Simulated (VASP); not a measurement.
Crystal: CrBr2.

```
CELL_PARAMETERS angstrom
0.00000 3.30753 3.30753
3.30753 0.00000 3.30753
3.30753 3.30753 0.00000
ATOMIC_POSITIONS crystal
Cr 0.00000 0.00000 0.00000
Br 0.25000 0.25000 0.25000
Br 0.75000 0.75000 0.75000
```

Base run:

```yaml
Program: VASP 6.6.1
Functional: LDA
Potentials_or_basis: VASP PAW LDA potentials, release 64 (Cr_pv, Br)
Cutoff: 500 eV
k_mesh: 5 × 5 × 5
Occupations: gaussian, width 0.05 eV
Spin: collinear spin, ferromagnetic start
Starting_moments: "[4.37, 0.01, 0.01] μB"
Fixed_moment: 4.4 μB
Hubbard_terms: Cr d U = 5.0 eV, J = 0.9 eV
```

Its results: pressure -0.8 GPa; net moment 4.40 μB per cell; site moments Cr +4.04; Br -0.01 μB.

Question: The run is repeated on the same cell with these changes: fixed moment from 4.4 μB to none; moments at the start from [4.37, 0.01, 0.01] to [4.0, 0.0, 0.0]. What comes out?

Answer: Pressure -1.3 GPa; net moment 4.00 μB per cell; site moments Cr +3.98; Br -0.13 μB.

Caveats: the total moment is fixed, so each spin has its own Fermi level and the state may be an excited one (at least some runs); an empty level that is flat over the whole mesh can mark a ghost state of the potentials, or a narrow d or f band (at least some runs).

Of two timed runs behind this (LDA+U single point; inputs of 3 atoms), the shorter took 31 s of wall time and the longer 51 s, on one MPI rank of Intel Xeon 8481C. Launch command: `mpirun -np 1 vasp_std > vasp.out`. The machines were shared with other jobs.
